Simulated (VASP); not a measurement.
**Ba2CdB2: relaxation of cell and atoms with PBE**

The system is Ba2CdB2.

```xyz
5
Lattice="3.2258 -3.7773 0.0000 3.2258 3.7773 0.0000 0.0000 0.0000 5.2636" Properties=species:S:1:pos:R:3 pbc="T T T"
Ba    3.2258    0.0000    0.0000
Ba    0.0000    0.0000    2.6318
Cd    3.2258    0.0000    2.6318
B     3.2258    1.5857    2.6318
B     3.2258   -1.5857    2.6318
```

The cell was generated, and may not be a known phase.

```
Program                : VASP 6.6.1
Task                   : relaxation of cell and atoms
Functional             : PBE
Potentials or basis    : VASP PAW PBE potentials, release 64 (Ba_sv, Cd, B)
Cutoff                 : 600 eV
k mesh                 : 4 × 4 × 4
Occupations            : gaussian, width 0.1 eV
Spin                   : no spin polarisation
Dipole correction      : no
Further INCAR settings : ALGO = Normal; EDIFF = 1e-06; IBRION = 2; EDIFFG = -0.04; NSW = 90; ISIF = 3
```

```
Relaxed volume                        : 42.78 Å³/atom
Relaxed cell                          : a = 5.916 Å, b = 5.916 Å, c = 6.630 Å, α = 90.00°, β = 90.00°, γ = 112.82°
Space group after relaxing (to 0.1 Å) : Cmmm (No. 65)
Energy gained by relaxing             : 2152.0 meV/atom
Ionic steps                           : 24
Pressure after relaxing               : 0.0 GPa
Largest force after relaxing          : 0.010 eV/Å
Band gap on the k mesh                : zero (bands 19 and 20 overlap by 0.60 eV)
```

Forces in eV/Å, atoms in the order of the input:
```
Ba   0.000  0.000  0.000
Ba   0.000  0.000  0.000
Cd   0.000  0.000  0.000
B    0.000  0.010  0.000
B    0.000 -0.010  0.000
```

Stress tensor (GPa, compression positive):
```
 0.10  0.00  0.00
 0.00 -0.01  0.00
 0.00  0.00 -0.08
```

Step by step:
```
step  energy change (eV)  largest force (eV/Å)  pressure (GPa)  volume (Å³)
   1              0.0000               17.5803           44.67       128.27
   2             -5.8172                1.3516           -0.64       291.36
   3             -5.9478                1.5112           -0.34       283.30
   4             -6.0433                1.6427           -0.11       276.96
   5             -6.4721                2.4550            1.20       241.32
   6             -7.0928                4.8506            4.74       180.74
   7             -7.2132                5.5290            9.88       153.51
   8             -7.0941                5.3704            5.90       172.05
   9             -7.1896                5.7129            8.46       159.50
  10             -7.1319                5.5591            6.49       167.27
  11             -9.5436                2.7162            0.64       206.36
  12             -9.9348                1.7602           -1.16       227.66
  13             -9.9545                1.6057           -1.45       232.11
  14            -10.4447                1.4713           -0.84       220.38
  15            -10.5100                0.9239            2.29       200.77
  16            -10.6441                1.0787           -0.32       212.49
  17            -10.6702                0.0707            0.96       205.11
  18            -10.6925                0.6113            0.21       208.43
  19            -10.6936                0.5132            0.34       207.76
  20            -10.7378                0.1291            0.31       209.52
  21            -10.7489                0.2496            0.35       211.32
  22            -10.7540                0.0964           -0.25       216.02
  23            -10.7587                0.0308           -0.02       214.08
  24            -10.7598                0.0099            0.00       213.88
```

Final structure:
```
Ba Cd B
1.0
     3.27307   -4.92821    0.00000
     3.27307    4.92821    0.00000
     0.00000    0.00000    6.62958
Ba Cd B
2 1 2
Direct
  0.50000 0.50000 0.00000
  0.00000 0.00000 0.50000
  0.50000 0.50000 0.50000
  0.28379 0.71621 0.50000
  0.71621 0.28379 0.50000
```

Levels at points of the mesh, in eV from the Fermi level:
```
           k point  band 16  band 17  band 18  band 19  band 20  band 21  band 22  band 23
(0.00, 0.00, 0.00)    -2.78    -0.96    -0.77    -0.71     0.63     0.68     1.07     1.29
(0.50, 0.00, 0.00)    -1.58    -1.14    -0.64    -0.48     0.12     0.59     0.69     1.63
(0.50, 0.50, 0.00)    -2.42    -1.02    -0.65    -0.13     0.25     0.66     0.81     1.93
(0.00, 0.00, 0.50)    -2.53    -1.90    -0.86     0.23     0.56     0.58     0.92     1.46
(0.50, 0.00, 0.50)    -1.66    -1.28    -1.26    -0.62     0.08     0.49     1.34     1.40
(0.50, 0.50, 0.50)    -2.24    -1.14    -0.97    -0.68     0.26     0.65     1.62     1.86
```

Wall time 32 min on 1 thread of Oxide Virtual Turin-like Processor, with other jobs on the host, peak memory 0.28 GiB.

Caveat: the volume moved by over 15 % at a fixed basis, so the end points are rough; spin-orbit coupling is left out, which moves the levels of the heavy elements.
